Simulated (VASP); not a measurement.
Input of a VASP 6.6.1 run:

INCAR

```
  PREC = Accurate
  ENCUT = 600
  EDIFF = 1E-7
  ISMEAR = 0
  SIGMA = 0.15
  LREAL = False
  LASPH = True
  NELM = 120
  ALGO = Normal
  ISIF = 3
  LWAVE = False
  LCHARG = False
  GGA = PE
  IBRION = 2
  NSW = 36
  EDIFFG = -0.08
  GGA_COMPAT = False
  NELMIN = 4
```

File KPOINTS:

```
Automatic mesh
0
Gamma
  3 3 3
```

Contents of POSCAR:

```
Hg3GeO
1.0
    4.8269178100      0.0000000000      0.0000000000
    0.0000000000      4.8269178100      0.0000000000
    0.0000000000      0.0000000000      4.8269178100
Ge Hg O
1 3 1
Direct
    0.5000000000      0.5000000000      0.5000000000
    0.0000000000      0.5000000000      0.5000000000
    0.5000000000      0.0000000000      0.5000000000
    0.5000000000      0.5000000000      0.0000000000
    0.0000000000      0.0000000000      0.0000000000
```

Potentials or basis: VASP PAW PBE potentials, release 64 (Ge_d, Hg, O).

Run with:

```bash
$ cat potpaw_PBE.64/Ge_d/POTCAR potpaw_PBE.64/Hg/POTCAR potpaw_PBE.64/O/POTCAR > POTCAR
$ mpirun -np 1 vasp_std > vasp.out
```

Q: Predict the space group after relaxing (to 0.1 Å).

A: Pm-3m (No. 221).

Q: Estimate the relaxed volume.

A: 28.95 Å³/atom.

Q: What does it give for the band gap on the k mesh?

A: Zero (bands 28 and 29 overlap by 0.06 eV).

Q: What does it give for the relaxed cell?

A: a = 5.251 Å, b = 5.251 Å, c = 5.251 Å, α = 90.00°, β = 90.00°, γ = 90.00°.

Final structure:
```
Ge Hg O
1.0
     5.25058    0.00000    0.00000
     0.00000    5.25058    0.00000
     0.00000    0.00000    5.25058
Ge Hg O
1 3 1
Direct
  0.50000 0.50000 0.50000
  0.00000 0.50000 0.50000
  0.50000 0.00000 0.50000
  0.50000 0.50000 0.00000
  0.00000 0.00000 0.00000
```

Caveat: the k points lie up to 0.40 Å⁻¹ apart in the final cell; the volume moved by over 15 % at a fixed basis, so the end points are rough; spin-orbit coupling is left out, which moves the levels of the heavy elements.

Run time: the PBE cell relaxation behind this (5 atoms in its input) took 84 s of wall time on one MPI rank of Intel Xeon 8481C. The host was shared with other jobs, which can slow a run.
